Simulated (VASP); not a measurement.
**Os: single point with revPBE**

Crystal: Os.

```
CELL_PARAMETERS angstrom
2.76269 0.00000 0.00000
-1.38135 2.39256 0.00000
0.00000 0.00000 4.35285
ATOMIC_POSITIONS crystal
Os 0.33333 0.66667 0.25000
Os 0.66667 0.33333 0.75000
```

- Program: VASP 6.6.1
- Task: single point
- Functional: revPBE
- Potentials or basis: VASP PAW PBE potentials, release 64 (Os)
- Cutoff: 520 eV
- k mesh: 21 × 21 × 12
- Occupations: fermi-dirac, width 0.1 eV
- Spin: no spin polarisation
- Dipole correction: no
- Further INCAR settings: ALGO = Normal; EDIFF = 1e-06; NBANDS = 15

| Item | Value |
| --- | --- |
| Pressure | -0.3 GPa |
| Band gap on the k mesh | zero (bands 8 and 9 overlap by 3.71 eV) |

Stress tensor (GPa, compression positive):
```
-0.58  0.00  0.00
 0.00 -0.58  0.00
 0.00  0.00  0.16
```

Levels at points of the mesh, in eV from the Fermi level:
```tsv
k point	band 6	band 7	band 8	band 9	band 10	band 11
(0.00, 0.00, 0.00)	-2.14	-2.14	-1.55	-1.55	0.03	1.59
(0.00, 0.00, 0.50)	-3.15	-3.15	-3.15	0.83	0.83	0.83
```

Run time: 45 s on 1 thread of Intel(R) Xeon(R) 6975P-C (Granite Rapids) (shared host), peak memory 0.25 GiB.

Caveat: the PAW data sets were made with another functional, which shifts forces and pressure a little; spin-orbit coupling is left out, which moves the levels of the heavy elements.
